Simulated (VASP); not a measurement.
# Rh (I4/mmm) in VASP: further runs

The runs below take Rh through single point, with PBE.

All numbers are computed with VASP 6.6.1; they aren't measurements. Logs are shortened: lines on timing, memory, paths and dates and some standing lists are left out, and cuts for length are marked.

**1. The cell of the first run**

Symmetry: I4/mmm, No. 139, tetragonal system. Conventional cell: a = 2.756 Å, b = 2.756 Å, c = 3.803 Å, α = 90.00°, β = 90.00°, γ = 90.00°. Rh (site symmetry 4/mmm) has 12 Rh at 2.72 to 2.76 Å within 3.6 Å.

**2. Single point, PBE (strain +0.025 along x and y, +0.000 along z)**

File INCAR:

```
SYSTEM = Rh
  ALGO = Fast
  EDIFF = 1E-6
  ENCUT = 520
  GGA = PE
  ISIF = 2
  ISMEAR = 0
  LASPH = .True.
  LCHARG = .False.
  LREAL = .False.
  LWAVE = .False.
  NBANDS = 14
  NELM = 60
  PREC = Accurate
  SIGMA = 0.15
```

File KPOINTS:

```
k-points
0
Gamma
  22 22 22
  0 0 0
```

File POSCAR:

```
Rh
1.0
    0.0000000000      1.9490887500      1.9015500000
    1.9490887500      0.0000000000      1.9015500000
    1.9490887500      1.9490887500      0.0000000000
Rh
1
Direct
    0.0000000000      0.0000000000      0.0000000000
```

Potentials or basis: VASP PAW PBE potentials, release 64 (Rh_pv).

Started as:

```
$ cat potpaw_PBE.64/Rh_pv/POTCAR > POTCAR
$ mpirun -np 1 vasp_std > vasp.out
```

OUTCAR:

```text
SYSTEM = Rh
   EDIFF = 1E-6
   ENCUT = 520
   GGA = PE
   ISIF = 2
   ISMEAR = 0
   LASPH = .True.
   LREAL = .False.
   NELM = 60
   PREC = Accurate

 ion  position               nearest neighbor table
   1  0.000  0.000  0.000-

  LATTYP: Found a body centered tetragonal cell.
 ALAT       =     2.7564277445
 C/A-ratio  =     1.3797205487

  Lattice vectors:

 A1 = (   0.0000000000,  -1.9490887500,  -1.9015500000)
 A2 = (   0.0000000000,   1.9490887500,  -1.9015500000)
 A3 = (   1.9490887500,   0.0000000000,   1.9015500000)

Analysis of symmetry for initial positions (statically):
=====================================================================
 Subroutine PRICEL returns:
 Original cell was already a primitive cell.

 Routine SETGRP: Setting up the symmetry group for a
 body centered tetragonal supercell.

 Subroutine GETGRP returns: Found 16 space group operations
 (whereof 16 operations were pure point group operations)
 out of a pool of 16 trial point group operations.

The static configuration has the point symmetry D_4h.

Analysis of symmetry for dynamics (positions and initial velocities):
=====================================================================
 Subroutine PRICEL returns:
 Original cell was already a primitive cell.

 Routine SETGRP: Setting up the symmetry group for a
 body centered tetragonal supercell.

 Subroutine GETGRP returns: Found 16 space group operations
 (whereof 16 operations were pure point group operations)
 out of a pool of 16 trial point group operations.

The dynamic configuration has the point symmetry D_4h.

 Subroutine INISYM returns: Found 16 space group operations
 (whereof 16 operations are pure point group operations),
 and found     1 'primitive' translations

----------------------------------------------------------------------------------------

                                     Primitive cell

  volume of cell :      14.4478

  direct lattice vectors                    reciprocal lattice vectors
     0.000000000  1.949088750  1.901550000    -0.256530135  0.256530135  0.262943388
     1.949088750  0.000000000  1.901550000     0.256530135 -0.256530135  0.262943388
     1.949088750  1.949088750  0.000000000     0.256530135  0.256530135 -0.262943388

  length of vectors
     2.723020264  2.723020264  2.756427745     0.448056521  0.448056521  0.448056521

  position of ions in fractional coordinates (direct lattice)
     0.000000000  0.000000000  0.000000000

  ion indices of the primitive-cell ions
   primitive index   ion index
                 1           1

----------------------------------------------------------------------------------------

 KPOINTS: k-points

Automatic generation of k-mesh.
 Grid dimensions read from file:
 generate k-points for:   22   22   22

 Generating k-lattice:

  Cartesian coordinates                     Fractional coordinates (reciprocal lattice)
    -0.011660461  0.011660461  0.011951972     0.045454545  0.000000000  0.000000000
     0.011660461 -0.011660461  0.011951972     0.000000000  0.045454545  0.000000000
     0.011660461  0.011660461 -0.011951972    -0.000000000 -0.000000000  0.045454545

  Length of vectors
     0.020366205  0.020366205  0.020366205

  Shift w.r.t. Gamma in fractional coordinates (k-lattice)
     0.000000000  0.000000000  0.000000000

 Subroutine IBZKPT returns following result:
 ===========================================

 Found    834 irreducible k-points:

 Following reciprocal coordinates:
            Coordinates               Weight
  0.000000  0.000000  0.000000      1.000000
  0.045455 -0.000000  0.000000      8.000000
  0.090909 -0.000000  0.000000      8.000000
  0.136364 -0.000000  0.000000      8.000000
  0.181818  0.000000  0.000000      8.000000
  0.227273  0.000000  0.000000      8.000000
[... 16 lines left out ...]
  0.500000  0.045455  0.000000      8.000000
 -0.454545  0.045455  0.000000      8.000000
 [... further k-points ...]
   k-points           NKPTS =    834   k-points in BZ     NKDIM =    834   number of bands    NBANDS=     14
   number of dos      NEDOS =    301   number of ions     NIONS =      1
   total plane-waves  NPLWV =   9600
   dimension x,y,z NGX =    20 NGY =   20 NGZ =   24
   dimension x,y,z NGXF=    40 NGYF=   40 NGZF=   48
   ions per type =               1
   NGX,Y,Z   is equivalent  to a cutoff of  12.21, 12.21, 14.47 a.u.
   NGXF,Y,Z  is equivalent  to a cutoff of  24.42, 24.42, 28.95 a.u.
 SYSTEM =  Rh
   PREC   = accura    normal or accurate (medium, high low for compatibility)
   ISTART =      0    job   : 0-new  1-cont  2-samecut
   ICHARG =      2    charge: 1-file 2-atom 10-const
   ISPIN  =      1    spin polarized calculation?
   LNONCOLLINEAR =      F non collinear calculations
   LSORBIT =      F    spin-orbit coupling
   LASPH  =      T    aspherical Exc in radial PAW
   ENCUT  =  520.0 eV  38.22 Ry    6.18 a.u.   5.06  5.06  5.13*2*pi/ulx,y,z
   NELM   =     60;   NELMIN=  2; NELMDL= -5     # of ELM steps
   EDIFF  = 0.1E-05   stopping-criterion for ELM
   LREAL  =      F    real-space projection
   EDIFFG = 0.1E-04   stopping-criterion for IOM
   NSW    =      0    number of steps for IOM
   IBRION =     -1    ionic relax: 0-MD 1-quasi-New 2-CG
   NFREE  =      0    steps in history (QN), initial steepest desc. (CG)
   ISIF   =      2    stress and relaxation
   ISYM   =      2    0-nonsym 1-usesym 2-fastsym
   POTIM  = 0.5000    time-step for ionic-motion
   TEBEG  =    0.0;   TEEND  =   0.0 temperature during run
   PSTRESS=    0.0 pullay stress
   NELECT =      15.0000    total number of electrons
   NUPDOWN=      -1.0000    fix difference up-down
   EMIN   =  10.00;   EMAX   =-10.00  energy-range for DOS
   EFERMI =   0.00;   METHOD = LEGACY
   ISMEAR =     0;   SIGMA  =   0.15  broadening in eV -4-tet -1-fermi 0-gaus
   EFERMI_NEDOS =   21; number of points for ismear=-14 and -15
   IALGO  =     68    algorithm
   IMIX   =      4    mixing-type and parameters
     AMIX     =   0.40;   BMIX     =  1.00
     AMIX_MAG =   1.60;   BMIX_MAG =  1.00
  volume/ion in A,a.u.               =      14.45        97.50
  Fermi-wavevector in a.u.,A,eV,Ry     =   1.657696  3.132591 37.388218  2.747956
  Thomas-Fermi vector in A             =   2.745405
   LORBIT       =      0    0 simple, 1 ext, 2 COOP (PROOUT), +10 PAW based schemes
   GGA     = PE    functional components
   LHFCALC =     F    Hartree Fock is set to
   AEXX    =    0.0000 exact exchange contribution
   IVDW    =     0    specifies the selected vdW correction
   LEPSILON=     F    determine dielectric tensor
   LRPA    =     F    only Hartree local field effects (RPA)
 non-spin polarized calculation
 RMM-DIIS sequential band-by-band and
 Gauss-broadening in eV      SIGMA  =   0.15
  energy-cutoff  :      520.00
  volume of cell :       14.45
 maximum number of plane-waves:       399
   NGX = 11   NGY = 11   NGZ = 11

 number of electron      14.9999999 magnetization

 Free energy of the ion-electron system (eV)
  ---------------------------------------------------
  ext. energy  EPLUGINS =         0.00000000
  ---------------------------------------------------
  free energy    TOTEN  =        -7.25433523 eV

  energy without entropy =       -7.23793428  energy(sigma->0) =       -7.24613475

 E-fermi :  11.0083     XC(G=0): -13.7138

 val. band max:       11.0081248313   @ k =   0.4091   0.3636   0.0000
 cond. band min:      11.0101566373   @ k =  -0.2727   0.1364   0.0909
 fundamental gap:      0.0020318059
 Fermi energy:        11.0082541871

 k-point     1 :       0.0000    0.0000    0.0000
  band No.  band energies     occupation
      1     -35.2822      2.00000
      2     -35.2822      2.00000
      3     -35.2691      2.00000
      4       3.4196      2.00000
      5       8.0889      2.00000
      6       8.0889      2.00000
      7       8.3316      2.00000
      8       9.9440      2.00000
      9      10.2365      2.00000
     10      27.0452      0.00000
     11      31.6937      0.00000
     12      31.9802      0.00000
     13      31.9802      0.00000
     14      32.7007      0.00000

 k-point     2 :       0.0455   -0.0000    0.0000
  band No.  band energies     occupation
      1     -35.2926      2.00000
      2     -35.2841      2.00000
      3     -35.2731      2.00000
      4       3.4994      2.00000
      5       8.0752      2.00000
      6       8.1197      2.00000
      7       8.3414      2.00000
      8       9.9297      2.00000
      9      10.2171      2.00000
     10      27.1556      0.00000
     11      31.6280      0.00000
     12      31.7002      0.00000
     13      32.0915      0.00000
     14      32.6673      0.00000

 k-point     3 :       0.0909   -0.0000    0.0000
  band No.  band energies     occupation
      1     -35.3286      2.00000
      2     -35.2899      2.00000
      3     -35.2790      2.00000
      4       3.7328      2.00000
      5       8.0135      2.00000
      6       8.2034      2.00000
      7       8.3956      2.00000
      8       9.8968      2.00000
      9      10.1676      2.00000
     10      27.4599      0.00000
     11      30.6124      0.00000
     12      31.6950      0.00000
     13      32.4178      0.00000
     14      32.9145      0.00000
[... 324 lines left out ...]
 k-point    23 :       0.5000    0.0455    0.0000
  band No.  band energies     occupation
      1     -35.8885      2.00000
      2     -35.3824      2.00000
      3     -35.3566      2.00000
      4       5.3609      2.00000
      5       8.0271      2.00000
      6       8.1763      2.00000
      7      10.7829      1.96636
      8      11.6006      0.00000
      9      12.5007      0.00000
     10      19.1951      0.00000
     11      26.6210      0.00000
     12      31.4791      0.00000
     13      31.6927      0.00000
     14      31.8850      0.00000

 k-point    24 :      -0.4545    0.0455    0.0000
  band No.  band energies     occupation
      1     -35.8836      2.00000
      2     -35.3794      2.00000
      3     -35.3584      2.00000
      4       5.3682      2.00000
      5       8.0281      2.00000
      6       8.1868      2.00000
      7      10.7808      1.96799
      8      11.5082      0.00000
      9      12.4196      0.00000
     10      19.3567      0.00000
     11      26.6536      0.00000
     12      31.6871      0.00000
     13      31.7440      0.00000
     14      31.7446      0.00000

 [... further k-points ...]

------------------------ aborting loop because EDIFF is reached ----------------------------------------

  FORCE on cell =-STRESS in cart. coord.  units (eV):
  Direction    XX          YY          ZZ          XY          YZ          ZX
  --------------------------------------------------------------------------------------
  -------------------------------------------------------------------------------------
  Total       -0.7492707     -0.7492707     -0.2884806      0.0000000      0.0000000      0.0000000
  in kB      -83.0899181    -83.0899181    -31.9908807      0.0000000      0.0000000      0.0000000
  external PRESSURE =     -66.0569056 kB  Pullay stress =       0.0000000 kB

 VOLUME and BASIS-vectors are now :
 -----------------------------------------------------------------------------
  energy-cutoff  :      520.00
  volume of cell :       14.45
      direct lattice vectors                 reciprocal lattice vectors
     0.000000000  1.949088750  1.901550000    -0.256530135  0.256530135  0.262943388
     1.949088750  0.000000000  1.901550000     0.256530135 -0.256530135  0.262943388
     1.949088750  1.949088750  0.000000000     0.256530135  0.256530135 -0.262943388

 POSITION                                       TOTAL-FORCE (eV/Angst)
 -----------------------------------------------------------------------------------
      0.00000      0.00000      0.00000         0.000000      0.000000      0.000000
 -----------------------------------------------------------------------------------
    total drift:                                0.000000     -0.000000     -0.000000

  FREE ENERGIE OF THE ION-ELECTRON SYSTEM (eV)
  ---------------------------------------------------
  free  energy   TOTEN  =        -7.2543352262 eV

  energy  without entropy=       -7.2379342831  energy(sigma->0) =       -7.24613475
```

It took 56 s on 1 thread of Intel Xeon 6975P-C (Granite Rapids), shared host; peak memory 0.25 GiB.

What came out:

* Free energy: -7.2543 eV
* Pressure: -6.6 GPa
* Band gap on the k mesh: zero (an odd number of electrons rules out a gap without spin polarisation)

Stress tensor (GPa, compression positive):
```
-8.31  0.00  0.00
 0.00 -8.31  0.00
 0.00  0.00 -3.20
```

Caveat: the cell differs from its parent crystal (strain +0.025 along x and y, +0.000 along z); the stress differs along the axes, from -8 to -3 GPa.

**3. Single point, PBE (strain +0.025 along x and y, +0.050 along z)**

File INCAR:

```
SYSTEM = Rh
  PREC = Accurate
  ENCUT = 520
  EDIFF = 1E-6
  ISMEAR = 0
  SIGMA = 0.15
  LREAL = .False.
  LASPH = .True.
  NELM = 100
  ALGO = Fast
  ISIF = 2
  LWAVE = .False.
  LCHARG = .True.
  GGA = PE
  LELF = .True.
  LVHAR = .True.
  NBANDS = 14
```

File KPOINTS:

```
Automatic mesh
0
Gamma
  22 22 22
  0 0 0
```

File POSCAR:

```
Rh
1.0
    0.0000000000      1.9490887500      1.9966275000
    1.9490887500      0.0000000000      1.9966275000
    1.9490887500      1.9490887500      0.0000000000
Rh
1
Direct
    0.0000000000      0.0000000000      0.0000000000
```

Potentials or basis: VASP PAW PBE potentials, release 64 (Rh_pv).

Started as:

```
$ cat potpaw_PBE.64/Rh_pv/POTCAR > POTCAR
$ mpirun -np 1 vasp_std > vasp.out
```

OUTCAR:

```text
SYSTEM = Rh
   PREC = Accurate
   ENCUT = 520
   EDIFF = 1E-6
   ISMEAR = 0
   LREAL = .False.
   LASPH = .True.
   NELM = 100
   ISIF = 2
   GGA = PE

 ion  position               nearest neighbor table
   1  0.000  0.000  0.000-

  LATTYP: Found a body centered tetragonal cell.
 ALAT       =     2.7564277445
 C/A-ratio  =     1.4487065761

  Lattice vectors:

 A1 = (  -1.9490887500,   0.0000000000,   1.9966275000)
 A2 = (   1.9490887500,   0.0000000000,   1.9966275000)
 A3 = (   0.0000000000,   1.9490887500,  -1.9966275000)
[... 589 lines left out ...]

 [... further k-points ...]

------------------------ aborting loop because EDIFF is reached ----------------------------------------

  FORCE on cell =-STRESS in cart. coord.  units (eV):
  Direction    XX          YY          ZZ          XY          YZ          ZX
  --------------------------------------------------------------------------------------
  -------------------------------------------------------------------------------------
  Total       -1.3793482     -1.3793482     -1.8017206      0.0000000      0.0000000      0.0000000
  in kB     -145.6780855   -145.6780855   -190.2863966      0.0000000      0.0000000      0.0000000
  external PRESSURE =    -160.5475225 kB  Pullay stress =       0.0000000 kB

 VOLUME and BASIS-vectors are now :
 -----------------------------------------------------------------------------
  energy-cutoff  :      520.00
  volume of cell :       15.17
      direct lattice vectors                 reciprocal lattice vectors
     0.000000000  1.949088750  1.996627500    -0.256530135  0.256530135  0.250422275
     1.949088750  0.000000000  1.996627500     0.256530135 -0.256530135  0.250422275
     1.949088750  1.949088750  0.000000000     0.256530135  0.256530135 -0.250422275

 POSITION                                       TOTAL-FORCE (eV/Angst)
 -----------------------------------------------------------------------------------
      0.00000      0.00000      0.00000         0.000000     -0.000000     -0.000000
 -----------------------------------------------------------------------------------
    total drift:                               -0.000000      0.000000     -0.000000

  FREE ENERGIE OF THE ION-ELECTRON SYSTEM (eV)
  ---------------------------------------------------
  free  energy   TOTEN  =        -7.2028923265 eV

  energy  without entropy=       -7.1850339545  energy(sigma->0) =       -7.19396314
```

OSZICAR:

```text
N       E                     dE             d eps       ncg     rms          rms(c)
DAV:   1     0.120653386713E+03    0.12065E+03   -0.87858E+03 23406   0.113E+03
DAV:   2    -0.610631618069E+01   -0.12676E+03   -0.12105E+03 25482   0.336E+02
DAV:   3    -0.770185049050E+01   -0.15955E+01   -0.15928E+01 28428   0.415E+01
DAV:   4    -0.770836589709E+01   -0.65154E-02   -0.65149E-02 27444   0.273E+00
DAV:   5    -0.770843012052E+01   -0.64223E-04   -0.64221E-04 28566   0.240E-01    0.797E+00
RMM:   6    -0.721404724800E+01    0.49438E+00   -0.89554E-01 25008   0.913E+00    0.254E+00
RMM:   7    -0.720560397178E+01    0.84433E-02   -0.21331E-02 26233   0.159E+00    0.134E+00
RMM:   8    -0.720307215708E+01    0.25318E-02   -0.38739E-03 27257   0.702E-01    0.158E-01
RMM:   9    -0.720288459062E+01    0.18757E-03   -0.49912E-04 28290   0.235E-01    0.161E-02
RMM:  10    -0.720289432740E+01   -0.97368E-05   -0.45548E-05 28650   0.861E-02    0.104E-02
RMM:  11    -0.720289176043E+01    0.25670E-05   -0.60378E-06 27360   0.314E-02    0.130E-03
RMM:  12    -0.720289232648E+01   -0.56605E-06   -0.13622E-06 19879   0.160E-02
   1 F= -.72028923E+01 E0= -.71939631E+01  d E =-.178584E-01
```

Run time: 55 s. Hardware: 1 thread of Intel Xeon 6975P-C (Granite Rapids), shared host; peak memory 0.27 GiB.

Results:

* Free energy: -7.2029 eV
* Pressure: -16.1 GPa
* Band gap on the k mesh: zero (an odd number of electrons rules out a gap without spin polarisation)

Levels at points of the mesh, in eV from the Fermi level:
| k point | band 3 | band 4 | band 5 | band 6 | band 7 | band 8 | band 9 | band 10 | band 11 | band 12 |
| --- | --- | --- | --- | --- | --- | --- | --- | --- | --- | --- |
| (0.00, 0.00, 0.00) | -46.20 | -7.24 | -2.78 | -2.55 | -2.55 | -0.99 | -0.72 | 16.03 | 20.52 | 20.83 |
| (0.50, 0.00, 0.00) | -46.26 | -5.33 | -2.81 | -2.57 | 0.43 | 0.53 | 0.87 | 7.70 | 15.48 | 20.19 |
| (0.50, 0.50, 0.00) | -46.38 | -5.43 | -5.10 | 0.47 | 0.82 | 0.82 | 2.86 | 10.67 | 13.05 | 13.05 |
| (0.50, 0.00, 0.50) | -46.39 | -5.43 | -5.11 | 0.44 | 0.74 | 0.94 | 3.33 | 11.30 | 12.52 | 12.71 |

Caveat: the cell differs from its parent crystal (strain +0.025 along x and y, +0.050 along z); the cell stands under tension.

(Continued in part 2 of 2.)
